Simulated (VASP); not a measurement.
Input of a VASP 6.6.1 run:

The input INCAR:

```
PREC = Accurate
ENCUT = 520
EDIFF = 1E-6
ISMEAR = -1
SIGMA = 0.01
LREAL = Auto
LASPH = True
NELM = 120
ALGO = Normal
ISIF = 2
LWAVE = False
LCHARG = False
GGA = PE
NBANDS = 82
NELECT = 120.0
GGA_COMPAT = False
```

File KPOINTS:

```
Automatic mesh
0
Gamma
  1 1 1
  0.25 0.25 0.25
```

Contents of POSCAR:

```
Mg16O15
1.0
   -4.2543812300      4.2543812300      4.2543812300
    4.2543812300     -4.2543812300      4.2543812300
    4.2543812300      4.2543812300     -4.2543812300
Mg O
16 15
Direct
   -0.0007307718      0.0006021353      0.0006311048
   -0.0007380324      0.2504819180      0.7506119676
   -0.0007530434      0.5005512354      0.5005407771
   -0.0007161266      0.7505119714      0.2505968648
    0.2491704690      0.0005645064      0.7505767299
    0.2302273523      0.2316025351      0.5005741674
    0.2303544962      0.5005422272      0.2317197445
    0.2493073648      0.7506121958      0.0007238348
    0.4992032865      0.0004795952      0.5005403254
    0.4993151093      0.2316942228      0.2316773048
    0.4992562960      0.5005670965      0.0006824040
    0.4990681687      0.7694487389      0.7694870248
    0.7491997562      0.0005675716      0.2505855687
    0.7493099666      0.2505793486      0.0006798098
    0.7682177327      0.5004671046      0.7695072254
    0.7681089808      0.7693480819      0.5004093195
   -0.0008173431      0.0004725133      0.5005153794
    0.0078861293      0.2548465600      0.2549204044
   -0.0006854338      0.5005574459      0.0006489399
   -0.0094530309      0.7461633017      0.7462566833
    0.2536156957      0.0093150815      0.2549846166
    0.2535611340      0.2548678895      0.0092473705
    0.2535807289      0.5005360686      0.7462458274
    0.2535473393      0.7462518159      0.5006197062
    0.4992166161      0.0005815066      0.0005858517
    0.4992537352      0.2549083357      0.7462256891
    0.4992591543      0.7462367535      0.2548888411
    0.7448531255     -0.0081952238      0.7462191850
    0.7449223955      0.2548792254      0.5006048175
    0.7449244689      0.5005307709      0.2548900613
    0.7448845489      0.7461690721     -0.0081325814
```

Potentials or basis: VASP PAW PBE potentials, release 64 (Mg, O).

The run is started by

```sh
$ cat potpaw_PBE.64/Mg/POTCAR potpaw_PBE.64/O/POTCAR > POTCAR
$ mpirun -np 1 vasp_std > vasp.out
```

Task: Estimate the largest force.

Result: 0.040 eV/Å.

Forces on the atoms (eV/Å):
```
Mg  -0.007 -0.002 -0.008
Mg   0.001 -0.005  0.001
Mg   0.005  0.006 -0.004
Mg   0.002 -0.007  0.003
Mg  -0.002  0.004  0.002
Mg  -0.001  0.007 -0.033
Mg   0.000 -0.040  0.000
Mg  -0.005 -0.008  0.000
Mg   0.008  0.003  0.004
Mg  -0.036  0.002 -0.007
Mg  -0.010 -0.007  0.008
Mg   0.030  0.011  0.007
Mg  -0.005  0.003  0.002
Mg  -0.007 -0.007  0.000
Mg   0.006  0.031  0.000
Mg   0.011  0.008  0.034
O    0.001  0.003  0.001
O    0.003 -0.001  0.004
O   -0.001  0.001 -0.001
O    0.000 -0.002  0.004
O   -0.002  0.000 -0.002
O    0.004  0.001  0.001
O    0.002 -0.002 -0.002
O   -0.005  0.000 -0.001
O    0.000  0.003  0.000
O    0.001  0.001 -0.006
O    0.001  0.000 -0.006
O    0.001 -0.002  0.001
O   -0.002 -0.002  0.003
O    0.002  0.001 -0.003
O    0.005  0.000 -0.001
```

Caveat: the k points lie up to 1.04 Å⁻¹ apart, too coarse for converged energies, forces and pressures; the cell carries a net charge on a neutralising background, which shifts energy and pressure.

Timing: the PBE single point behind this (31 atoms in its input) took 74 s of wall time on one MPI rank of Intel Xeon 8481C. The host was shared with other jobs.
